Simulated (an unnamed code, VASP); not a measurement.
**Fe in VASP and in the unnamed code**

```xyz
5
Lattice="2.4146 0.0000 0.0000 -0.8049 2.2765 0.0000 0.0000 0.0000 23.8860" Properties=species:S:1:pos:R:3 pbc="T T T"
Fe    0.0000    0.0000    8.0191
Fe    0.8049    1.1382    9.9759
Fe    0.0000    0.0000   11.9430
Fe    0.8049    1.1382   13.9101
Fe    0.0000    0.0000   15.8669
```

Alike in both runs: functional PBEsol; k mesh 18 × 18 × 1; occupations fermi-dirac, width 0.1 eV; collinear spin.

The unnamed code relaxed the structure, and its values are those at the end. VASP's run is a single point on that final structure, the one shown.

```csv
,VASP,unnamed code
version,VASP 6.6.1,unnamed code
potentials or method,"VASP PAW PBE potentials, release 64 (Fe), cutoff 520 eV","all-electron LAPW, scalar-relativistic"
```

```csv
,VASP,unnamed code,unnamed code less VASP
net moment per atom (μB),2.26,2.24,-0.019
size of the moment on the site where the two differ most (μB),2.13,2.17,+0.038
```

VASP's potentials were made for PBE, not for PBEsol. Site moments also hang on the region over which each program counts them. The unnamed code ran all-electron here, and VASP with PAW potentials.

Cost of the runs:

|  | VASP | unnamed code |
| --- | --- | --- |
| wall time | not given | 14 min |
| run on | 1 core | 3 threads |
| processor | virtual AMD Turin | Arm Neoverse V1 |
| launch command | `mpirun -np 1 vasp_std > vasp.out` | `dft run input.yaml --threads 3 --pin off --max-ram 9216MiB --backend cpu --events-out ev --progress --plain --runs-dir out` |

Each run was timed once on a host shared with other jobs, which can slow it. The unnamed code's time covers its whole relaxation, of 2 steps. The unnamed code was a development build.
